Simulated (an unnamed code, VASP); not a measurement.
**La in VASP and in the unnamed code**

The input INCAR:

```
SYSTEM = La
PREC = Accurate ; ENCUT = 520
EDIFF = 1E-6 ; ISMEAR = 1
SIGMA = 0.03 ; LREAL = .False.
LASPH = .True. ; NELM = 60
ALGO = Normal ; ISIF = 2
LWAVE = .False. ; LCHARG = .False.
GGA = PE ; NBANDS = 30
```

The input KPOINTS:

```
Automatic mesh
0
Gamma
  10 10 3
  0 0 0
```

POSCAR

```
La
1.0
    3.7726980145      0.0000000000      0.0000000000
   -1.8863490072      3.2672523214      0.0000000000
    0.0000000000      0.0000000000     12.1127038589
La
4
Direct
    0.0000000000      0.0000000000      0.0000000000
    0.0000000000      1.0000000000      0.5000000000
    0.3333333333      0.6666666667      0.7500000000
    0.6666666667      0.3333333333      0.2500000000
```

Input for the unnamed code:

```yaml
crystal:
  lattice:
    - [3.7726980145, 0.0, 0.0]
    - [-1.8863490072, 3.2672523214, 0.0]
    - [0.0, 0.0, 12.1127038589]
  atoms:
    - { symbol: La, position: [0.0, 0.0, 0.0] }
    - { symbol: La, position: [0.0, 1.0, 0.5] }
    - { symbol: La, position: [0.3333333333, 0.6666666667, 0.75] }
    - { symbol: La, position: [0.6666666667, 0.3333333333, 0.25] }
hamiltonian:
  xc: pbe
  pseudopotentials:
    kind: paw
    paw:
      La: "pseudopotentials/La.paw"
basis:
  ecutwfc: 420
  fft_grid_basis: typed
kpoints:
  mp_grid: { grid: [10, 10, 3], shift: [0, 0, 0] }
magnetization:
  spin_polarized: false
scf:
  occupations: { method: cold, width: 0.03 }
  lower_state_search: "off"
output:
  stress: true
  write_density: true
  write_potential: true
  elf: true
  volumetric_format: npy
```

Alike in both runs: task single point; functional PBE; k mesh 10 × 10 × 3; no spin polarisation.

```csv
,VASP,unnamed code
version,VASP 6.6.1,unnamed code
potentials or method,"VASP PAW PBE potentials, release 64 (La)","plane waves (420 eV) with PAW, scalar-relativistic"
plane-wave cutoff (eV),520,420
occupations,"methfessel-paxton of order 1, width 0.03 eV","cold, width 0.03 eV"
valence electrons in the cell,44,44
```

|  | VASP | unnamed code | unnamed code less VASP |
| --- | --- | --- | --- |
| pressure (GPa) | 0.0 | 0.0 | -0.07 |
| traceless stress, the component that is largest in VASP (GPa) | -0.23 | -0.21 | +0.018 |

Spin-orbit coupling is off throughout.

Run times:

- unnamed code: 16 s of wall time on 1 thread of an Intel Xeon Platinum 8259CL (Skylake/Cascade Lake), started by `dft run input.yaml --threads 1 --pin off --max-ram 3584MiB --backend cpu --events-out ev --progress --plain --runs-dir out`.

Each time is that of a single run on a shared host, so it is rough. A time includes anything else that the run computed. The unnamed code was a development build.
